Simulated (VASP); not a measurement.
The system is SiC.

```xyz
12
Lattice="3.0950 0.0000 0.0000 -1.5475 2.6803 0.0000 0.0000 0.0000 15.1700" Properties=species:S:1:pos:R:3 pbc="T T T"
Si    1.5475    0.8934    6.9524
Si    0.0000    1.7869   14.5374
Si    1.5475    0.8934   12.0101
Si    0.0000    1.7869    4.4251
Si    0.0000    0.0000    9.4812
Si    0.0000    0.0000    1.8962
C     1.5475    0.8934    5.0562
C     0.0000    1.7869   12.6412
C     1.5475    0.8934   10.1138
C     0.0000    1.7869    2.5288
C     0.0000    0.0000    7.5850
C     0.0000    0.0000    0.0000
```

* Program: VASP 6.6.1
* Task: relaxation of cell and atoms
* Functional: PBEsol
* Dispersion: D3(BJ)
* Potentials or basis: VASP PAW PBE potentials, release 64 (Si, C)
* Cutoff: 600 eV
* k mesh: 10 × 10 × 2
* Occupations: fermi-dirac, width 0.05 eV
* Spin: no spin polarisation

At the start: pressure -6.6 GPa; volume 10.49 Å³/atom.

How do energy, volume and symmetry change on relaxing?

Over 7 steps the energy falls by 6.9 meV/atom and the volume is 10.17 Å³/atom (-3.0 %); space group P6_3mc (No. 186, to 0.1 Å) before and after.

The path:
```tsv
step	energy change (eV)	largest force (eV/Å)	pressure (GPa)	volume (Å³)
1	0.0000	0.1432	-6.64	125.85
2	0.0135	0.1305	7.95	118.10
3	-0.0823	0.0259	-0.03	122.04
4	-0.0823	0.0259	0.10	121.96
5	-0.0824	0.0198	-0.09	122.07
6	-0.0824	0.0196	-0.04	122.04
7	-0.0824	0.0065	0.00	122.02
```

Final structure:
```xyz
12
Lattice="3.0623 0.0000 0.0000 -1.5311 2.6520 0.0000 0.0000 0.0000 15.0250" Properties=species:S:1:pos:R:3 pbc="T T T"
Si    1.5311    0.8840    6.8862
Si    0.0000    1.7680   14.3987
Si    1.5311    0.8840   11.8973
Si    0.0000    1.7680    4.3848
Si    0.0000    0.0000    9.3911
Si    3.0623    0.0000    1.8786
C     1.5311    0.8840    5.0081
C     0.0000    1.7680   12.5206
C     1.5311    0.8840   10.0190
C     0.0000    1.7680    2.5066
C    -1.5311    2.6520    7.5076
C     3.0623    0.0000   15.0201
```

Caveat: the PAW data sets were made with another functional, which shifts forces and pressure a little.

Time and hardware: the PBEsol+D3(BJ) cell relaxation behind this (12 atoms in its input) needed 12 min (wall time) on one MPI rank of Intel Xeon Platinum 8259CL (Skylake/Cascade Lake). Launch command: `mpirun -np 1 vasp_std > vasp.out`. The host was shared with other jobs.
